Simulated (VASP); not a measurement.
# NaB18N18 (a cell with a defect) in VASP: a series of runs

The runs below take NaB18N18 (a cell with a defect) through single point, with LDA, PBE.

Everything below comes from runs of VASP 6.6.1. Logs are shortened: lines on timing, memory, paths and dates and some standing lists are left out, and cuts for length are marked.

### Step 1. The cell of the first run

The cell holds a defect, 37 atoms: a = 7.465 Å, b = 7.465 Å, c = 6.495 Å, α = 90.00°, β = 90.00°, γ = 120.00°.

### Step 2. Single point, LDA

File INCAR:

```
SYSTEM = NaB18N18
PREC     = Accurate       ! precision mode
ENCUT    = 520            ! plane-wave cutoff, eV
EDIFF    = 1E-6           ! SCF threshold, eV
ISMEAR   = -1             ! smearing method
SIGMA    = 0.01           ! smearing width, eV
LREAL    = Auto         
LASPH    = .True.         ! aspherical terms in the spheres
NELM     = 120            ! most SCF steps
ALGO     = Normal         ! electronic algorithm
ISIF     = 2              ! what is computed and relaxed
LWAVE    = .False.        ! write WAVECAR
LCHARG   = .False.        ! write CHGCAR
NBANDS   = 100            ! bands
NELECT   = 152.0        
GGA_COMPAT= .False.
```

File KPOINTS:

```
Automatic mesh
0
Gamma
  1 1 1
  0.25 0.25 0.25
```

File POSCAR:

```
NaB18N18
1.0
    7.4650312844      0.0000000000      0.0000000000
   -3.7325156422      6.4649067324      0.0000000000
    0.0000000000      0.0000000000      6.4954828762
B N Na
18 18 1
Direct
    0.0007294183      0.1617571321      0.2334649239
    0.3333112154      0.1612767092      0.7513104101
    0.0022422540      0.4952297240      0.2477410900
    0.3348234700      0.4947489247      0.7659413140
    0.0006560775      0.8268286036      0.2352214127
    0.3349026926      0.8296916214      0.7634658543
    0.3356824027      0.1618647568      0.2390420738
    0.6649312024      0.1596583468      0.7637239287
    0.3355479454      0.4964930027      0.2333584114
    0.6650794819      0.4944278558      0.7640356945
    0.3356180731      0.8270640222      0.2364539242
    0.6668754741      0.8281664508      0.8662273867
    0.6704944312      0.1621237398      0.2355110704
    0.9999846772      0.1599976577      0.7656184915
    0.6705707279      0.4968480110      0.2347680343
    0.9998798112      0.4946409481      0.7598865851
    0.6686555667      0.8285756285      0.1330128662
    0.9999727728      0.8294626097      0.7627740589
    0.2228232059      0.2721270401      0.7541334147
    0.1130763723      0.0510111234      0.2360254119
    0.2224843507      0.6055352087      0.7629001873
    0.1127251966      0.3844104859      0.2450658256
    0.2227619599      0.9388606644      0.7489475532
    0.1128015950      0.7176935470      0.2500369392
    0.5557510524      0.2716944050      0.7500323933
    0.4463615294      0.0511769457      0.2381005545
    0.5548897470      0.6030398893      0.7799308148
    0.4463387827      0.3842795754      0.2356447982
    0.5545828492      0.9399052379      0.7797382131
    0.4439314634      0.7163985524      0.2201069078
    0.8891870302      0.2722074249      0.7629064389
    0.7806411199      0.0534766574      0.2200266380
    0.8892325107      0.6053580078      0.7612262389
    0.7797949098      0.3848924847      0.2489267164
    0.8916249203      0.9401263602      0.7790764456
    0.7809601475      0.7166354112      0.2186080354
    0.6677254711      0.8274978887      0.4995580156
```

Potentials or basis: VASP PAW LDA potentials, release 64 (B, N, Na_pv).

On the command line:

```bash
> cat potpaw_LDA.64/B/POTCAR potpaw_LDA.64/N/POTCAR potpaw_LDA.64/Na_pv/POTCAR > POTCAR
> mpirun -np 1 vasp_std > vasp.out
```

OUTCAR:

```text
SYSTEM = NaB18N18
   PREC = Accurate
   ENCUT = 520
   EDIFF = 1E-6
   ISMEAR = -1
   LREAL = Auto
   LASPH = .True.
   NELM = 120
   ISIF = 2
   NELECT = 152.0

 ion  position               nearest neighbor table
   1  0.001  0.162  0.233-  32 1.43  22 1.44  20 1.44
   2  0.333  0.161  0.751-  19 1.43  23 1.44  25 1.44
   3  0.002  0.495  0.248-  22 1.43  34 1.44  24 1.44
   4  0.335  0.495  0.766-  27 1.43  19 1.44  21 1.44
   5  0.001  0.827  0.235-  36 1.42  24 1.43  20 1.45
   6  0.335  0.830  0.763-  29 1.42  23 1.43  21 1.45
   7  0.336  0.162  0.239-  26 1.43  28 1.44  20 1.44
   8  0.665  0.160  0.764-  29 1.42  25 1.43  31 1.45
   9  0.336  0.496  0.233-  30 1.42  28 1.44  22 1.44
  10  0.665  0.494  0.764-  27 1.42  25 1.44  33 1.45
  11  0.336  0.827  0.236-  30 1.42  24 1.44  26 1.45
  12  0.667  0.828  0.866-  29 1.55  35 1.56  27 1.56  17 1.73  37 2.38
  13  0.670  0.162  0.236-  32 1.42  34 1.44  26 1.45
  14  1.000  0.160  0.766-  35 1.42  31 1.44  19 1.44
  15  0.671  0.497  0.235-  36 1.42  34 1.43  28 1.45
  16  1.000  0.495  0.760-  33 1.43  31 1.44  21 1.44
  17  0.669  0.829  0.133-  36 1.55  30 1.56  32 1.56  12 1.73  37 2.38
  18  1.000  0.829  0.763-  35 1.42  23 1.44  33 1.45
  19  0.223  0.272  0.754-   2 1.43   4 1.44  14 1.44
  20  0.113  0.051  0.236-   7 1.44   1 1.44   5 1.45
  21  0.222  0.606  0.763-  16 1.44   4 1.44   6 1.45
  22  0.113  0.384  0.245-   3 1.43   1 1.44   9 1.44
  23  0.223  0.939  0.749-   6 1.43   2 1.44  18 1.44
[... 11 lines left out ...]
  35  0.892  0.940  0.779-  18 1.42  14 1.42  12 1.56
  36  0.781  0.717  0.219-   5 1.42  15 1.42  17 1.55
  37  0.668  0.827  0.500-  17 2.38  12 2.38

  LATTYP: Found a hexagonal cell.
 ALAT       =     7.4650312844
 C/A-ratio  =     0.8701213202

  Lattice vectors:

 A1 = (   7.4650312844,   0.0000000000,   0.0000000000)
 A2 = (  -3.7325156422,   6.4649067324,   0.0000000000)
 A3 = (   0.0000000000,   0.0000000000,   6.4954828762)

Analysis of symmetry for initial positions (statically):
=====================================================================
 Subroutine PRICEL returns:
 Original cell was already a primitive cell.

 Routine SETGRP: Setting up the symmetry group for a
 hexagonal supercell.

 Subroutine GETGRP returns: Found  1 space group operations
 (whereof  1 operations were pure point group operations)
 out of a pool of 24 trial point group operations.

The static configuration has the point symmetry C_1 .

Analysis of symmetry for dynamics (positions and initial velocities):
=====================================================================
 Subroutine PRICEL returns:
 Original cell was already a primitive cell.

 Routine SETGRP: Setting up the symmetry group for a
 hexagonal supercell.

 Subroutine GETGRP returns: Found  1 space group operations
 (whereof  1 operations were pure point group operations)
 out of a pool of 24 trial point group operations.

The dynamic configuration has the point symmetry C_1 .

 Subroutine INISYM returns: Found  1 space group operations
 (whereof  1 operations are pure point group operations),
 and found     1 'primitive' translations

----------------------------------------------------------------------------------------

                                     Primitive cell

  volume of cell :     313.4768

  direct lattice vectors                    reciprocal lattice vectors
     7.465031284  0.000000000  0.000000000     0.133957911  0.077340636  0.000000000
    -3.732515642  6.464906732  0.000000000     0.000000000  0.154681273  0.000000000
     0.000000000  0.000000000  6.495482876     0.000000000  0.000000000  0.153953142

  length of vectors
     7.465031284  7.465031284  6.495482876     0.154681273  0.154681273  0.153953142

  position of ions in fractional coordinates (direct lattice)
     0.000729418  0.161757132  0.233464924
     0.333311215  0.161276709  0.751310410
     0.002242254  0.495229724  0.247741090
     0.334823470  0.494748925  0.765941314
     0.000656077  0.826828604  0.235221413
     0.334902693  0.829691621  0.763465854
[... 29 lines left out ...]
     0.780960147  0.716635411  0.218608035
     0.667725471  0.827497889  0.499558016

  ion indices of the primitive-cell ions
   primitive index   ion index
                 1           1
                 2           2
                 3           3
                 4           4
                 5           5
                 6           6
[... 29 lines left out ...]
                36          36
                37          37

----------------------------------------------------------------------------------------

 KPOINTS: Automatic mesh

Automatic generation of k-mesh.
 Grid dimensions read from file:
 generate k-points for:    1    1    1

 Generating k-lattice:

  Cartesian coordinates                     Fractional coordinates (reciprocal lattice)
     0.133957911  0.077340636  0.000000000     1.000000000 -0.000000000  0.000000000
     0.000000000  0.154681273  0.000000000     0.000000000  1.000000000  0.000000000
     0.000000000  0.000000000  0.153953142     0.000000000  0.000000000  1.000000000

  Length of vectors
     0.154681273  0.154681273  0.153953142

  Shift w.r.t. Gamma in fractional coordinates (k-lattice)
     0.250000000  0.250000000  0.250000000

 Subroutine IBZKPT returns following result:
 ===========================================

 Found      6 irreducible k-points:

 Following reciprocal coordinates:
            Coordinates               Weight
  0.250000  0.250000  0.250000      2.000000
 -0.250000  0.500000  0.250000      2.000000
  0.500000  0.250000  0.250000      2.000000
 -0.250000 -0.250000  0.250000      2.000000
  0.250000  0.500000  0.250000      2.000000
  0.500000 -0.250000  0.250000      2.000000
   k-points           NKPTS =      6   k-points in BZ     NKDIM =      6   number of bands    NBANDS=    100
   number of dos      NEDOS =    301   number of ions     NIONS =     37
   total plane-waves  NPLWV = 150528
   dimension x,y,z NGX =    56 NGY =   56 NGZ =   48
   dimension x,y,z NGXF=   112 NGYF=  112 NGZF=   96
   ions per type =              18  18   1
   NGX,Y,Z   is equivalent  to a cutoff of  12.47, 12.47, 12.29 a.u.
   NGXF,Y,Z  is equivalent  to a cutoff of  24.94, 24.94, 24.57 a.u.
 SYSTEM =  NaB18N18
   PREC   = accura    normal or accurate (medium, high low for compatibility)
   ISTART =      0    job   : 0-new  1-cont  2-samecut
   ICHARG =      2    charge: 1-file 2-atom 10-const
   ISPIN  =      1    spin polarized calculation?
   LNONCOLLINEAR =      F non collinear calculations
   LSORBIT =      F    spin-orbit coupling
   LASPH  =      T    aspherical Exc in radial PAW
   ENCUT  =  520.0 eV  38.22 Ry    6.18 a.u.  13.88 13.88 12.08*2*pi/ulx,y,z
   NELM   =    120;   NELMIN=  2; NELMDL= -5     # of ELM steps
   EDIFF  = 0.1E-05   stopping-criterion for ELM
   LREAL  =      T    real-space projection
   EDIFFG = 0.1E-04   stopping-criterion for IOM
   NSW    =      0    number of steps for IOM
   IBRION =     -1    ionic relax: 0-MD 1-quasi-New 2-CG
   NFREE  =      0    steps in history (QN), initial steepest desc. (CG)
   ISIF   =      2    stress and relaxation
   ISYM   =      2    0-nonsym 1-usesym 2-fastsym
   POTIM  = 0.5000    time-step for ionic-motion
   TEBEG  =    0.0;   TEEND  =   0.0 temperature during run
   PSTRESS=    0.0 pullay stress
   NELECT =     152.0000    total number of electrons
   NUPDOWN=      -1.0000    fix difference up-down
   EMIN   =  10.00;   EMAX   =-10.00  energy-range for DOS
   EFERMI =   0.00;   METHOD = LEGACY
   ISMEAR =    -1;   SIGMA  =   0.01  broadening in eV -4-tet -1-fermi 0-gaus
   EFERMI_NEDOS =   21; number of points for ismear=-14 and -15
   IALGO  =     38    algorithm
   IMIX   =      4    mixing-type and parameters
     AMIX     =   0.40;   BMIX     =  1.00
     AMIX_MAG =   1.60;   BMIX_MAG =  1.00
  volume/ion in A,a.u.               =       8.47        57.17
  Fermi-wavevector in a.u.,A,eV,Ry     =   1.286138  2.430448 22.506091  1.654151
  Thomas-Fermi vector in A             =   2.418230
   LORBIT       =      0    0 simple, 1 ext, 2 COOP (PROOUT), +10 PAW based schemes
   GGA     = CA    functional components
   LHFCALC =     F    Hartree Fock is set to
   AEXX    =    0.0000 exact exchange contribution
   IVDW    =     0    specifies the selected vdW correction
   LEPSILON=     F    determine dielectric tensor
   LRPA    =     F    only Hartree local field effects (RPA)
 non-spin polarized calculation
  energy-cutoff  :      520.00
  volume of cell :      313.48
 maximum number of plane-waves:      8452
   NGX = 27   NGY = 27   NGZ = 25

 number of electron     152.0000005 magnetization

 Free energy of the ion-electron system (eV)
  ---------------------------------------------------
  ext. energy  EPLUGINS =         0.00000000
  ---------------------------------------------------
  free energy    TOTEN  =      -342.62968117 eV

  energy without entropy =     -342.62968117  energy(sigma->0) =     -342.62968117

 E-fermi :   4.9487     XC(G=0): -10.9585

 val. band max:        4.6558463874   @ k =   0.5000  -0.2500   0.2500
 cond. band min:       6.8008555396   @ k =   0.2500   0.2500   0.2500
 fundamental gap:      2.1450091522
 Fermi energy:         4.9486814503

 k-point     1 :       0.2500    0.2500    0.2500
  band No.  band energies     occupation
      1     -18.9077      2.00000
      2     -18.8132      2.00000
      3     -18.8120      2.00000
      4     -14.5160      2.00000
      5     -14.2167      2.00000
      6     -14.0340      2.00000
[... 80 lines left out ...]
     87       9.5887      0.00000
     88       9.6575      0.00000

 k-point     2 :      -0.2500    0.5000    0.2500
  band No.  band energies     occupation
      1     -18.9077      2.00000
      2     -18.8132      2.00000
      3     -18.8120      2.00000
      4     -14.5172      2.00000
      5     -14.2191      2.00000
      6     -14.0320      2.00000
[... 353 lines left out ...]
     87       9.5799      0.00000
     88       9.6688      0.00000

 k-point     6 :       0.5000   -0.2500    0.2500
  band No.  band energies     occupation
      1     -18.9077      2.00000
      2     -18.8132      2.00000
      3     -18.8120      2.00000
      4     -14.5168      2.00000
      5     -14.2174      2.00000
      6     -14.0364      2.00000
[... 80 lines left out ...]
     87       9.5784      0.00000
     88       9.6768      0.00000
 [bands above 88 left out]

------------------------ aborting loop because EDIFF is reached ----------------------------------------

  FORCE on cell =-STRESS in cart. coord.  units (eV):
  Direction    XX          YY          ZZ          XY          YZ          ZX
  --------------------------------------------------------------------------------------
  -------------------------------------------------------------------------------------
  Total       11.9301206     11.1260176     12.2732652     -0.8372789     -0.1146850      0.1143850
  in kB       60.9747569     56.8649926     62.7285663     -4.2793260     -0.5861542      0.5846208
  external PRESSURE =      60.1894386 kB  Pullay stress =       0.0000000 kB

 VOLUME and BASIS-vectors are now :
 -----------------------------------------------------------------------------
  energy-cutoff  :      520.00
  volume of cell :      313.48
      direct lattice vectors                 reciprocal lattice vectors
     7.465031284  0.000000000  0.000000000     0.133957911  0.077340636  0.000000000
    -3.732515642  6.464906732  0.000000000     0.000000000  0.154681273  0.000000000
     0.000000000  0.000000000  6.495482876     0.000000000  0.000000000  0.153953142

 POSITION                                       TOTAL-FORCE (eV/Angst)
 -----------------------------------------------------------------------------------
     -0.59832      1.04574      1.51647        -0.165995      0.086078      0.013826
      1.88621      1.04264      4.88012         0.181606     -0.102103     -0.006804
     -1.83171      3.20161      1.60920        -0.189753      0.117424      0.008369
      0.65281      3.19851      4.97516         0.158286     -0.079328     -0.015794
     -3.08125      5.34537      1.52788        -0.188433      0.143654     -0.022160
     -0.59678      5.36388      4.95908         0.183629     -0.139778      0.026708
[... 29 lines left out ...]
      3.15504      4.63298      1.41996         0.070748     -0.061828     -0.009187
      1.89594      5.34970      3.24487        -0.002052      0.005893      0.003037
 -----------------------------------------------------------------------------------
    total drift:                                0.001703     -0.003704      0.000653

  FREE ENERGIE OF THE ION-ELECTRON SYSTEM (eV)
  ---------------------------------------------------
  free  energy   TOTEN  =      -342.6296811673 eV

  energy  without entropy=     -342.6296811673  energy(sigma->0) =     -342.62968117
```

Wall time 6.5 min (1 thread of Intel Xeon 8481C, shared host); peak memory 0.37 GiB.

What came out:

```
Free energy   : -342.6297 eV
Largest force : 0.329 eV/Å
```

Forces in eV/Å, atoms in the order of the input:
```
B   -0.166  0.086  0.014
B    0.182 -0.102 -0.007
B   -0.190  0.117  0.008
B    0.158 -0.079 -0.016
B   -0.188  0.144 -0.022
B    0.184 -0.140  0.027
B   -0.197  0.075 -0.022
B    0.230 -0.101  0.034
B   -0.193  0.068  0.019
B    0.177 -0.101 -0.031
B   -0.178  0.062 -0.018
B    0.097 -0.044 -0.312
B   -0.182  0.103  0.027
B    0.188 -0.060 -0.025
B   -0.221  0.112 -0.029
B    0.195 -0.075  0.020
B   -0.101  0.050  0.299
B    0.170 -0.059  0.019
N   -0.209  0.082 -0.004
N    0.161 -0.058 -0.026
N   -0.154  0.049  0.029
N    0.217 -0.089  0.004
N   -0.249  0.118  0.108
N    0.251 -0.129 -0.112
N   -0.245  0.174  0.094
N    0.163 -0.093 -0.064
N   -0.189  0.109  0.107
N    0.153 -0.087 -0.016
N   -0.056  0.050  0.029
N    0.120 -0.040 -0.100
N   -0.154  0.089  0.030
N    0.196 -0.117 -0.125
N   -0.169  0.090  0.058
N    0.249 -0.178 -0.092
N   -0.117  0.030  0.100
N    0.071 -0.062 -0.009
Na  -0.002  0.006  0.003
```

Caveat: the cell carries a net charge on a neutralising background, which shifts energy and pressure; the cell is charged against a uniform background, so pressure and absolute levels hang on convention.

### Step 3. Single point, PBE

File INCAR:

```
PREC     = Accurate       # precision mode
ENCUT    = 520            # plane-wave cutoff, eV
EDIFF    = 1E-6           # SCF threshold, eV
ISMEAR   = 0              # smearing method
SIGMA    = 0.01           # smearing width, eV
LREAL    = Auto         
LASPH    = True           # aspherical terms in the spheres
NELM     = 120            # most SCF steps
ALGO     = Normal         # electronic algorithm
ISIF     = 2              # what is computed and relaxed
LWAVE    = False          # write WAVECAR
LCHARG   = False          # write CHGCAR
GGA      = PE             # functional
NBANDS   = 100            # bands
NELECT   = 152.0        
GGA_COMPAT= False
```

KPOINTS is that of step 2.

Changes to POSCAR since step 2:

```diff
@@ -2,5 +2,5 @@
 1.0
-    7.4650312844      0.0000000000      0.0000000000
-   -3.7325156422      6.4649067324      0.0000000000
-    0.0000000000      0.0000000000      6.4954828762
+    7.4650312809      0.0000000000      0.0000000000
+   -3.7325156404      6.4649067293      0.0000000000
+    0.0000000000      0.0000000000      6.4954828800
 B N Na
```

Potentials or basis: VASP PAW PBE potentials, release 64 (B, N, Na_pv).

On the command line:

```bash
> cat potpaw_PBE.64/B/POTCAR potpaw_PBE.64/N/POTCAR potpaw_PBE.64/Na_pv/POTCAR > POTCAR
> mpirun -np 1 vasp_std > vasp.out
```

Wall time 8.4 min (1 thread of Intel Xeon 8481C, shared host); peak memory 0.45 GiB.

It converged, with:

```yaml
Free_energy: -310.5710 eV
Largest_force: 0.307 eV/Å
```

Forces in eV/Å, atoms in the order of the input:
```
B   -0.182  0.093  0.023
B    0.183 -0.103 -0.008
B   -0.191  0.119  0.010
B    0.174 -0.086 -0.025
B   -0.192  0.130 -0.016
B    0.187 -0.126  0.021
B   -0.200  0.076 -0.001
B    0.220 -0.111  0.027
B   -0.208  0.078  0.028
B    0.165 -0.110 -0.036
B   -0.179  0.048 -0.012
B    0.099 -0.044  0.015
B   -0.171  0.111  0.032
B    0.203 -0.069 -0.034
B   -0.211  0.123 -0.022
B    0.198 -0.076 -0.001
B   -0.104  0.052 -0.027
B    0.171 -0.045  0.013
N   -0.221  0.088 -0.063
N    0.164 -0.059  0.016
N   -0.157  0.050 -0.013
N    0.229 -0.095  0.064
N   -0.253  0.108  0.037
N    0.255 -0.119 -0.040
N   -0.238  0.183  0.024
N    0.165 -0.095 -0.018
N   -0.192  0.067  0.034
N    0.155 -0.089  0.027
N   -0.094  0.072 -0.044
N    0.082 -0.062 -0.025
N   -0.157  0.091 -0.014
N    0.199 -0.076 -0.049
N   -0.171  0.091  0.013
N    0.242 -0.187 -0.023
N   -0.080  0.053  0.026
N    0.110 -0.084  0.062
Na  -0.002  0.005  0.003
```

Levels at points of the mesh, in eV from the Fermi level:
```
           k point  band 73  band 74  band 75  band 76  band 77  band 78  band 79  band 80
(0.25, 0.25, 0.25)    -2.60    -2.55    -2.48    -0.11     2.17     2.38     2.81     3.34
```

Caveat: the cell carries a net charge on a neutralising background, which shifts energy and pressure; the cell is charged against a uniform background, so pressure and absolute levels hang on convention.

(Continued in part 2 of 2.)
